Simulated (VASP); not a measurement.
Input of a VASP 6.6.1 run:

INCAR

```
SYSTEM = HgTe
PREC = Accurate
ENCUT = 600
EDIFF = 1E-6
ISMEAR = 0
SIGMA = 0.02
LREAL = .FALSE.
LASPH = .TRUE.
NELM = 60
ALGO = Normal
ISIF = 3
LWAVE = .FALSE.
LCHARG = .FALSE.
GGA = PE
IBRION = 2
NSW = 80
EDIFFG = -0.01
```

KPOINTS

```
regular mesh
0
G
  3 3 1
  0 0 0
```

The input POSCAR:

```
HgTe
1.0
    4.6554375016      0.0000000000      0.0000000000
   -2.3277187508      4.0317271421      0.0000000000
    0.0000000000      0.0000000000     10.4231886400
Hg Te
3 3
Direct
    0.3161415300      0.3161415300      0.0000000000
    0.0000000000      0.6838584700      0.6666666667
    0.6838584700      0.0000000000      0.3333333333
    0.4855709500      0.4855709500      0.5000000000
    0.0000000000      0.5144290500      0.1666666667
    0.5144290500      0.0000000000      0.8333333333
```

Potentials or basis: VASP PAW PBE potentials, release 64 (Hg, Te).

Run with:

```console
$ cat potpaw_PBE.64/Hg/POTCAR potpaw_PBE.64/Te/POTCAR > POTCAR
$ mpirun -np 1 vasp_std > vasp.out
```

Task: Predict the relaxed volume.

Result: 36.46 Å³/atom.

Task: Predict the relaxed cell.

Result: a = 4.951 Å, b = 4.951 Å, c = 10.306 Å, α = 90.00°, β = 90.00°, γ = 120.00°.

Task: What does it give for the band gap on the k mesh?

Result: 0.95 eV, direct.

Task: Predict the space group after relaxing (to 0.05 Å).

Result: P3_121 (No. 152).

Step by step:
```
step  energy change (eV)  largest force (eV/Å)  pressure (GPa)  volume (Å³)
   1              0.0000                0.1549            1.75       195.64
   2             -0.0450                0.1954           -0.39       205.92
   3             -0.0472                0.1350           -0.03       203.98
   4             -0.0555                0.1232           -0.01       204.54
   5             -0.0712                0.0860            0.05       206.14
   6             -0.0677                0.0657            0.28       209.06
   7             -0.0750                0.0498            0.15       207.53
   8             -0.0775                0.0769           -0.13       209.96
   9             -0.0776                0.0843           -0.16       210.56
  10             -0.0799                0.0645           -0.12       210.87
  11             -0.0837                0.0689            0.07       211.78
  12             -0.0840                0.0705            0.15       212.09
  13             -0.0856                0.0720            0.04       213.40
  14             -0.0869                0.0748           -0.12       215.60
  15             -0.0891                0.0668           -0.05       215.78
  16             -0.0935                0.0724            0.12       216.32
  17             -0.0916                0.1218            0.50       217.40
  18             -0.0945                0.0905            0.26       216.72
  19             -0.0957                0.0676            0.21       217.44
  20             -0.0968                0.0059           -0.03       219.62
  21             -0.0969                0.0084            0.01       219.22
  22             -0.0969                0.0106            0.01       219.15
  23             -0.0966                0.0386            0.09       218.30
  24             -0.0969                0.0129            0.05       219.10
  25             -0.0970                0.0100            0.01       219.13
  26             -0.0971                0.0044           -0.03       219.21
  27             -0.0971                0.0061           -0.04       219.24
  28             -0.0972                0.0063           -0.01       219.00
  29             -0.0972                0.0131            0.02       218.71
  30             -0.0973                0.0066            0.00       218.75
```

Caveat: the k points lie up to 0.61 Å⁻¹ apart in the final cell; spin-orbit coupling is left out, which moves the levels of the heavy elements. A k mesh can miss the band edges.

Cost: the PBE cell relaxation behind this (6 atoms in its input) took 12 min on one MPI rank of Intel Xeon Platinum 8488C (Sapphire Rapids). The host was shared with other jobs, which can slow a run.
